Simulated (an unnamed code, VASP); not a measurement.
One calculation of TiCo, two programs

```xyz
2
Lattice="-1.4847 -1.4847 -3.5089 -1.4847 -3.5089 -1.4847 -3.5089 -1.4847 -1.4847" Properties=species:S:1:pos:R:3 pbc="T T T"
Co   -4.9936   -2.9695   -4.9936
Ti   -3.2392   -3.2392   -3.2392
```

Alike in both runs: functional r2SCAN; k mesh 18 × 18 × 18; occupations gaussian, width 0.1 eV; no spin polarisation.

The unnamed code relaxed the structure, and its values are those at the end. VASP's run is a single point on that final structure, the one shown.

```csv
,VASP,unnamed code
version,VASP 6.6.1,unnamed code
potentials or method,"VASP PAW PBE potentials, release 64 (Co, Ti_sv)","scalar-relativistic, plane waves, PAW"
plane-wave cutoff (eV),520,500
valence electrons in the cell,21,29
```

```csv
,VASP,unnamed code,unnamed code less VASP
gap on the k mesh at the Fermi level (eV),none,none,-
pressure (GPa),0.4,0.0,-0.43
```

VASP's potentials were made for PBE, not for r2SCAN. A gap of «none» marks a metal or a gap that the smearing closes. The functional is the same, so the differences come from potentials, cutoffs and numerics. VASP's potentials hold 21 valence electrons a cell and the unnamed code's 29, so a difference there can come from the potentials and not from the codes.

How long it took:

- unnamed code: 104 s of wall time on 1 thread of an Intel Xeon 6975P-C (Granite Rapids), started by `dft run input.yaml --threads 1 --pin off --max-ram 2560MiB --backend cpu --events-out ev --progress --plain --runs-dir out`.

Each run was timed once on a shared host, so it is rough. The unnamed code's time covers its whole relaxation, of 5 steps. The unnamed code was a development build.
